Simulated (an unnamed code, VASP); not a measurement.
# One calculation of SrTi, two programs

Contents of INCAR:

```
PREC = Accurate
ENCUT = 600
EDIFF = 1E-7
ISMEAR = 0
SIGMA = 0.1
LREAL = False
LASPH = True
NELM = 60
ALGO = Normal
ISIF = 3
LWAVE = False
LCHARG = False
GGA = PE
IBRION = 2
NSW = 90
EDIFFG = -0.04
```

KPOINTS

```
regular mesh
0
Gamma
  6 6 6
```

Contents of POSCAR:

```
SrTi
1.0
    0.0000000000      2.8814527439      2.8814527439
    2.8814527439      0.0000000000      2.8814527439
    2.8814527439      2.8814527439      0.0000000000
Sr Ti
1 1
Direct
    0.0000000000      0.0000000000      0.0000000000
    0.5000000000      0.5000000000      0.5000000000
```

Input for the unnamed code:

```yaml
crystal:
  lattice:
    - [0.0, 2.8814527439, 2.8814527439]
    - [2.8814527439, 0.0, 2.8814527439]
    - [2.8814527439, 2.8814527439, 0.0]
  atoms:
    - { symbol: Sr, position: [0.0, 0.0, 0.0] }
    - { symbol: Ti, position: [0.5, 0.5, 0.5] }
basis:
  ecutwfc: 420
kpoints:
  mp_grid: { grid: [6, 6, 6] }
hamiltonian:
  xc: pbe
scf:
  occupations: { method: gaussian, width: 0.1 }
  lower_state_search: "off"
output:
  forces: true
  stress: true
  eigenvalues: true
relax:
  adjacent_minimum: "off"
  f_tol: 0.04
  max_steps: 70
  cell: { stress_tol: 0.4 }
```

Alike in both runs: task relaxation of cell and atoms; functional PBE; k mesh 6 × 6 × 6; occupations gaussian, width 0.1 eV; no spin polarisation.

|  | VASP | unnamed code |
| --- | --- | --- |
| version | VASP 6.6.1 | unnamed code |
| potentials or method | VASP PAW PBE potentials, release 64 (Sr_sv, Ti_sv), cutoff 600 eV | scalar-relativistic, plane waves, PAW |
| valence electrons in the cell | 22 | 22 |

VASP gave:

- gap on the k mesh at the Fermi level, each at its own relaxed structure (eV): none
- relaxed volume (Å³/atom): 34.17
- relaxed cell length with the largest relative difference (Å): 4.589

Q: What did the unnamed code give for the same quantities?

A: gap on the k mesh at the Fermi level, each at its own relaxed structure (eV): none; relaxed volume (Å³/atom): 33.76; relaxed cell length with the largest relative difference (Å): 4.570.

A gap of «none» marks a metal or a gap that the smearing closes.

Noted on VASP's run: the volume moved by over 15 %.

Time and hardware:

|  | unnamed code | VASP |
| --- | --- | --- |
| wall time | 8.6 s | not given |
| run on | 1 thread | 1 core |
| processor | Arm Neoverse V1 | Intel Xeon 6975P-C (Granite Rapids) |
| launch command | `dft run input.yaml --threads 1 --pin off --max-ram 2560MiB --backend cpu --events-out ev --progress --plain --runs-dir out` | `mpirun -np 1 vasp_std > vasp.out` |

Each run was timed once on a host shared with other jobs, which can slow it. The unnamed code's time covers its whole relaxation, of 7 steps. The unnamed code was a development build.
